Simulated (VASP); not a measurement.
# GaSb in VASP: relaxation of the atoms with PBE+D3(BJ)

Aim: the relaxation of the atoms of GaSb with PBE+D3(BJ).

Everything below comes from runs of VASP 6.6.1. Logs are shortened: lines on timing, memory, paths and dates and some standing lists are left out, and cuts for length are marked.

## Step 1: The cell of the first run

The cell holds a slab with vacuum, 2 atoms: a = 4.262 Å, b = 4.262 Å, c = 28.000 Å, α = 90.00°, β = 90.00°, γ = 120.00°.

## Step 2: Relaxation of the atoms, PBE+D3(BJ) (biaxial strain -0.020)

Input file INCAR:

```
PREC = Accurate
ENCUT = 450
EDIFF = 1E-7
ISMEAR = 0
SIGMA = 0.01
LREAL = False
LASPH = True
NELM = 120
ALGO = Normal
ISIF = 2
LWAVE = False
LCHARG = False
LDIPOL = True
IDIPOL = 3
DIPOL = 0.5 0.5 0.500
GGA = PE
IVDW = 12
IBRION = 2
NSW = 60
EDIFFG = -0.01
GGA_COMPAT = False
NELMIN = 4
NELMDL = -8
```

Input file KPOINTS:

```
Automatic mesh
0
Gamma
  12 12 1
```

Input file POSCAR:

```
GaSb
1.0
    4.2621676947      0.0000000000      0.0000000000
   -2.1310838473      3.6911454988      0.0000000000
    0.0000000000      0.0000000000     28.0000000000
Ga Sb
1 1
Direct
    0.3333333333      0.6666666667      0.5125770140
    0.6666666667      0.3333333333      0.4874229860
```

Potentials or basis: VASP PAW PBE potentials, release 64 (Ga_d, Sb).

The run is started by

```sh
cat potpaw_PBE.64/Ga_d/POTCAR potpaw_PBE.64/Sb/POTCAR > POTCAR
mpirun -np 1 vasp_std > vasp.out
```

OUTCAR:

```text
PREC = Accurate
   ENCUT = 450
   EDIFF = 1E-7
   ISMEAR = 0
   LREAL = False
   LASPH = True
   NELM = 120
   ISIF = 2
   GGA = PE
   IVDW = 12
   IBRION = 2
   NSW = 60
   EDIFFG = -0.01
   NELMIN = 4
   NELMDL = -8
 IVDW          = 12

 ion  position               nearest neighbor table
   1  0.333  0.667  0.513-   2 2.56   2 2.56   2 2.56
   2  0.667  0.333  0.487-   1 2.56   1 2.56   1 2.56

  LATTYP: Found a hexagonal cell.
 ALAT       =     4.2621676947
 C/A-ratio  =     6.5694271098

  Lattice vectors:

 A1 = (   4.2621676947,   0.0000000000,   0.0000000000)
 A2 = (  -2.1310838473,   3.6911454988,   0.0000000000)
 A3 = (   0.0000000000,   0.0000000000,  28.0000000000)

Analysis of symmetry for initial positions (statically):
=====================================================================
 Subroutine PRICEL returns:
 Original cell was already a primitive cell.

 Routine SETGRP: Setting up the symmetry group for a
 hexagonal supercell.

 Subroutine GETGRP returns: Found  6 space group operations
 (whereof  6 operations were pure point group operations)
 out of a pool of 24 trial point group operations.

The static configuration has the point symmetry C_3v.

Analysis of symmetry for dynamics (positions and initial velocities):
=====================================================================
 Subroutine PRICEL returns:
 Original cell was already a primitive cell.

 Routine SETGRP: Setting up the symmetry group for a
 hexagonal supercell.

 Subroutine GETGRP returns: Found  6 space group operations
 (whereof  6 operations were pure point group operations)
 out of a pool of 24 trial point group operations.

The dynamic configuration has the point symmetry C_3v.

 Subroutine INISYM returns: Found  6 space group operations
 (whereof  6 operations are pure point group operations),
 and found     1 'primitive' translations

----------------------------------------------------------------------------------------

                                     Primitive cell

  volume of cell :     440.5039

  direct lattice vectors                    reciprocal lattice vectors
     4.262167695  0.000000000  0.000000000     0.234622397  0.135459304  0.000000000
    -2.131083847  3.691145499  0.000000000     0.000000000  0.270918608  0.000000000
     0.000000000  0.000000000 28.000000000     0.000000000  0.000000000  0.035714286

  length of vectors
     4.262167695  4.262167695 28.000000000     0.270918608  0.270918608  0.035714286

  position of ions in fractional coordinates (direct lattice)
     0.333333333  0.666666667  0.512577014
     0.666666667  0.333333333  0.487422986

  ion indices of the primitive-cell ions
   primitive index   ion index
                 1           1
                 2           2

----------------------------------------------------------------------------------------

 KPOINTS: Automatic mesh

Automatic generation of k-mesh.
 Grid dimensions read from file:
 generate k-points for:   12   12    1

 Generating k-lattice:

  Cartesian coordinates                     Fractional coordinates (reciprocal lattice)
     0.019551866  0.011288275  0.000000000     0.083333333  0.000000000  0.000000000
     0.000000000  0.022576551  0.000000000     0.000000000  0.083333333  0.000000000
     0.000000000  0.000000000  0.035714286     0.000000000  0.000000000  1.000000000

  Length of vectors
     0.022576551  0.022576551  0.035714286

  Shift w.r.t. Gamma in fractional coordinates (k-lattice)
     0.000000000  0.000000000  0.000000000

 Subroutine IBZKPT returns following result:
 ===========================================

 Found     19 irreducible k-points:

 Following reciprocal coordinates:
            Coordinates               Weight
  0.000000  0.000000  0.000000      1.000000
  0.083333  0.000000  0.000000      6.000000
  0.166667  0.000000  0.000000      6.000000
  0.250000  0.000000  0.000000      6.000000
  0.333333  0.000000  0.000000      6.000000
  0.416667  0.000000  0.000000      6.000000
[... 11 lines left out ...]
  0.333333  0.250000  0.000000     12.000000
  0.333333  0.333333  0.000000      2.000000
   k-points           NKPTS =     19   k-points in BZ     NKDIM =     19   number of bands    NBANDS=     13
   number of dos      NEDOS =    301   number of ions     NIONS =      2
   total plane-waves  NPLWV = 176400
   dimension x,y,z NGX =    30 NGY =   30 NGZ =  196
   dimension x,y,z NGXF=    60 NGYF=   60 NGZF=  392
   ions per type =               1   1
   NGX,Y,Z   is equivalent  to a cutoff of  11.70, 11.70, 11.64 a.u.
   NGXF,Y,Z  is equivalent  to a cutoff of  23.40, 23.40, 23.27 a.u.
 SYSTEM =  unknown system
   PREC   = accura    normal or accurate (medium, high low for compatibility)
   ISTART =      0    job   : 0-new  1-cont  2-samecut
   ICHARG =      2    charge: 1-file 2-atom 10-const
   ISPIN  =      1    spin polarized calculation?
   LNONCOLLINEAR =      F non collinear calculations
   LSORBIT =      F    spin-orbit coupling
   LASPH  =      T    aspherical Exc in radial PAW
   ENCUT  =  450.0 eV  33.07 Ry    5.75 a.u.   7.37  7.37 48.43*2*pi/ulx,y,z
   NELM   =    120;   NELMIN=  4; NELMDL= -8     # of ELM steps
   EDIFF  = 0.1E-06   stopping-criterion for ELM
   LREAL  =      F    real-space projection
   EDIFFG = -.1E-01   stopping-criterion for IOM
   NSW    =     60    number of steps for IOM
   IBRION =      2    ionic relax: 0-MD 1-quasi-New 2-CG
   NFREE  =      1    steps in history (QN), initial steepest desc. (CG)
   ISIF   =      2    stress and relaxation
   ISYM   =      2    0-nonsym 1-usesym 2-fastsym
   POTIM  = 0.5000    time-step for ionic-motion
   TEBEG  =    0.0;   TEEND  =   0.0 temperature during run
   PSTRESS=    0.0 pullay stress
   NELECT =      18.0000    total number of electrons
   NUPDOWN=      -1.0000    fix difference up-down
   EMIN   =  10.00;   EMAX   =-10.00  energy-range for DOS
   EFERMI =   0.00;   METHOD = LEGACY
   ISMEAR =     0;   SIGMA  =   0.01  broadening in eV -4-tet -1-fermi 0-gaus
   EFERMI_NEDOS =   21; number of points for ismear=-14 and -15
   IALGO  =     38    algorithm
   IMIX   =      4    mixing-type and parameters
     AMIX     =   0.40;   BMIX     =  1.00
     AMIX_MAG =   1.60;   BMIX_MAG =  1.00
  volume/ion in A,a.u.               =     220.25      1486.33
  Fermi-wavevector in a.u.,A,eV,Ry     =   0.563874  1.065568  4.326032  0.317954
  Thomas-Fermi vector in A             =   1.601198
   LORBIT       =      0    0 simple, 1 ext, 2 COOP (PROOUT), +10 PAW based schemes
   GGA     = PE    functional components
   LHFCALC =     F    Hartree Fock is set to
   AEXX    =    0.0000 exact exchange contribution
   IVDW    =    12    specifies the selected vdW correction
   LEPSILON=     F    determine dielectric tensor
   LRPA    =     F    only Hartree local field effects (RPA)
 conjugate gradient relaxation of ions
 non-spin polarized calculation
 Gauss-broadening in eV      SIGMA  =   0.01
  energy-cutoff  :      450.00
  volume of cell :      440.50
 maximum number of plane-waves:      9619
 NGX is ok and might be reduce to    30
   NGX = 15   NGY = 15   NGZ = 97

 dipolmoment           0.000000      0.000000      0.000000 electrons x Angstroem

--------------------------------------- Ionic step        1  -------------------------------------------

 number of electron      17.9999994 magnetization

 Free energy of the ion-electron system (eV)
  ---------------------------------------------------
  ext. energy  EPLUGINS =         0.00000000
  ---------------------------------------------------
  free energy    TOTEN  =        -6.55560361 eV

  energy without entropy =       -6.55560361  energy(sigma->0) =       -6.55560361

------------------------ aborting loop because EDIFF is reached ----------------------------------------

 Edisp (eV)   -0.29597

 E8    (eV) :    -0.1481

  FORCE on cell =-STRESS in cart. coord.  units (eV):
  Direction    XX          YY          ZZ          XY          YZ          ZX
  --------------------------------------------------------------------------------------
  -------------------------------------------------------------------------------------
  Total       1.30645     1.30645     0.08855     0.00000     0.00000     0.00000
  in kB       4.75176     4.75176     0.32206     0.00000     0.00000     0.00000
  external pressure =        3.28 kB  Pullay stress =        0.00 kB
[... 61 lines left out ...]
  energy  without entropy=       -6.8536424144  energy(sigma->0) =       -6.85364241

--------------------------------------- Ionic step        3  -------------------------------------------

 number of electron      17.9999981 magnetization

 dipolmoment           0.000000      0.000000     -0.047829 electrons x Angstroem

 Free energy of the ion-electron system (eV)
  ---------------------------------------------------
  ext. energy  EPLUGINS =         0.00000000
  ---------------------------------------------------
  free energy    TOTEN  =        -6.56035779 eV

  energy without entropy =       -6.56035779  energy(sigma->0) =       -6.56035779

 E-fermi :  -3.3795     XC(G=0):  -1.6405

 val. band max:       -3.4762555482   @ k =   0.0000   0.0000   0.0000
 cond. band min:      -2.4652048905   @ k =   0.3333   0.3333   0.0000
 fundamental gap:      1.0110506577
 Fermi energy:        -3.3794794330

 k-point     1 :       0.0000    0.0000    0.0000
  band No.  band energies     occupation
      1     -18.1970      2.00000
      2     -18.1429      2.00000
      3     -18.1429      2.00000
      4     -18.0751      2.00000
      5     -18.0751      2.00000
      6     -13.7380      2.00000
      7      -6.3120      2.00000
      8      -3.4763      2.00000
      9      -3.4763      2.00000
     10      -2.2700      0.00000
     11      -0.8771      0.00000
     12       0.7336      0.00000
     13       0.7336      0.00000
[... 273 lines left out ...]
 k-point    19 :       0.3333    0.3333    0.0000
  band No.  band energies     occupation
      1     -18.1726      2.00000
      2     -18.1654      2.00000
      3     -18.1466      2.00000
      4     -18.0841      2.00000
      5     -18.0567      2.00000
      6     -11.8106      2.00000
      7      -9.5788      2.00000
      8      -6.5306      2.00000
      9      -3.7386      2.00000
     10      -2.4652      0.00000
     11       0.9541      0.00000
     12       2.6817      0.00000
     13       2.8930      0.00000

------------------------ aborting loop because EDIFF is reached ----------------------------------------

 vacuum level on the upper side and lower side of the slab       (xc-potential included)        -0.275         0.264

 Edisp (eV)   -0.29558

 E8    (eV) :    -0.1479

  FORCE on cell =-STRESS in cart. coord.  units (eV):
  Direction    XX          YY          ZZ          XY          YZ          ZX
  --------------------------------------------------------------------------------------
  -------------------------------------------------------------------------------------
  Total       1.07375     1.07375    -0.02810     0.00000     0.00000     0.00000
  in kB       3.90539     3.90539    -0.10221     0.00000     0.00000     0.00000
  external pressure =        2.57 kB  Pullay stress =        0.00 kB
[... 17 lines left out ...]
  FREE ENERGIE OF THE ION-ELECTRON SYSTEM (eV)
  ---------------------------------------------------
  free  energy   TOTEN  =        -6.8559360132 eV

  energy  without entropy=       -6.8559360132  energy(sigma->0) =       -6.85593601

 reached required accuracy - stopping structural energy minimisation

 vacuum level on the upper side and lower side of the slab         0.893         1.443
```

Wall time 5.2 min (1 thread of Intel Xeon Platinum 8259CL at 2.50GHz (Skylake/Cascade Lake), shared host); peak memory 0.52 GiB.

What came out:

- Free energy: -6.8559 eV
- Energy gained by relaxing: 2.2 meV/atom
- Ionic steps: 3
- Largest force after relaxing: 0.007 eV/Å
- Band gap on the k mesh: 1.01 eV (least direct gap 1.21 eV)
- Dispersion energy per atom: -0.148 eV

Forces on the atoms (eV/Å):
```
Ga   0.000  0.000 -0.007
Sb   0.000  0.000  0.007
```

Step by step:
| step | energy change (eV) | largest force (eV/Å) | pressure (GPa) |
| --- | --- | --- | --- |
| 1 | 0.0000 | 0.1575 | 0.33 |
| 2 | -0.0021 | 0.1156 | 0.31 |
| 3 | -0.0044 | 0.0069 | 0.26 |

Final structure:
```xyz
2
Lattice="4.2622 0.0000 0.0000 -2.1311 3.6911 0.0000 0.0000 0.0000 28.0000" Properties=species:S:1:pos:R:3 pbc="T T T"
Ga    0.0000    2.4608   14.3807
Sb    2.1311    1.2304   13.6193
```

Levels at points of the mesh, in eV from the valence-band top:
```
           k point  band 6  band 7  band 8  band 9  band 10  band 11  band 12  band 13
(0.00, 0.00, 0.00)  -10.26   -2.84    0.00    0.00     1.21     2.60     4.21     4.21
(0.50, 0.00, 0.00)   -8.68   -5.96   -1.44   -0.85     1.07     2.27     5.38     6.23
```

Caveat: the cell differs from its parent crystal (biaxial strain -0.020); spin-orbit coupling is left out, which moves the levels of the heavy elements.
